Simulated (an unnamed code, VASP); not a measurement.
One calculation of BP, two programs

File INCAR:

```
SYSTEM = BP
PREC = Accurate
ENCUT = 500
EDIFF = 1E-7
ISMEAR = 0
SIGMA = 0.02
LREAL = .FALSE.
LASPH = .TRUE.
NELM = 120
ALGO = Normal
ISIF = 3
LWAVE = .FALSE.
LCHARG = .FALSE.
IBRION = 2
NSW = 100
EDIFFG = -0.002
GGA_COMPAT = .FALSE.
NELMIN = 4
```

File KPOINTS:

```
Automatic mesh
0
G
  10 10 10
  0 0 0
```

The input POSCAR:

```
BP
1.0
    0.0000000000      2.2600000000      2.2600000000
    2.2600000000      0.0000000000      2.2600000000
    2.2600000000      2.2600000000      0.0000000000
B P
1 1
Direct
    0.0000000000      0.0000000000      0.0000000000
    0.2500000000      0.2500000000      0.2500000000
```

Input for the unnamed code:

```yaml
crystal:
  lattice:
    - [0.0, 2.26, 2.26]
    - [2.26, 0.0, 2.26]
    - [2.26, 2.26, 0.0]
  atoms:
    - { symbol: B, position: [0.0, 0.0, 0.0] }
    - { symbol: P, position: [0.25, 0.25, 0.25] }
basis:
  ecutwfc: 420
kpoints:
  mp_grid: { grid: [10, 10, 10] }
hamiltonian:
  xc: lda
  pseudopotentials: { kind: paw, paw: { folder: soft_1 } }
scf:
  occupations: { method: gaussian, width: 0.02 }
output:
  forces: true
  stress: true
  eigenvalues: true
relax:
  adjacent_minimum: "off"
  f_tol: 0.002
  max_steps: 80
  cell: { stress_tol: 0.02 }
```

Alike in both runs: task relaxation of cell and atoms; functional LDA; k mesh 10 × 10 × 10; occupations gaussian, width 0.02 eV; no spin polarisation.

|  | VASP | unnamed code |
| --- | --- | --- |
| version | VASP 6.6.1 | unnamed code |
| potentials or method | VASP PAW LDA potentials, release 64 (B, P), cutoff 500 eV | scalar-relativistic, plane waves, PAW |
| valence electrons in the cell | 8 | 8 |

|  | VASP | unnamed code | unnamed code less VASP |
| --- | --- | --- | --- |
| gap on the k mesh at the Fermi level, each at its own relaxed structure (eV) | 1.15 | 1.15 | 0.000 |
| relaxed volume (Å³/atom) | 11.31 | 11.32 | +0.009 |
| relaxed cell length with the largest relative difference (Å) | 3.175 | 3.175 | +0.0008 |

LDA's correlation is that of Perdew and Zunger in VASP and of Perdew and Wang (1992) in the unnamed code.

Cost of the runs:

- unnamed code: 2.8 s of wall time on 4 threads of an Intel Xeon Platinum 8488C (Sapphire Rapids), started by `dft run input.yaml --threads 4 --pin off --max-ram 10240MiB --backend cpu --events-out ev --progress --plain --runs-dir out`.

Each time is that of a single run on a host shared with other jobs, which can slow it. The unnamed code's time covers its whole relaxation, of 5 steps. The unnamed code was a development build. These times show the scale of the cost.
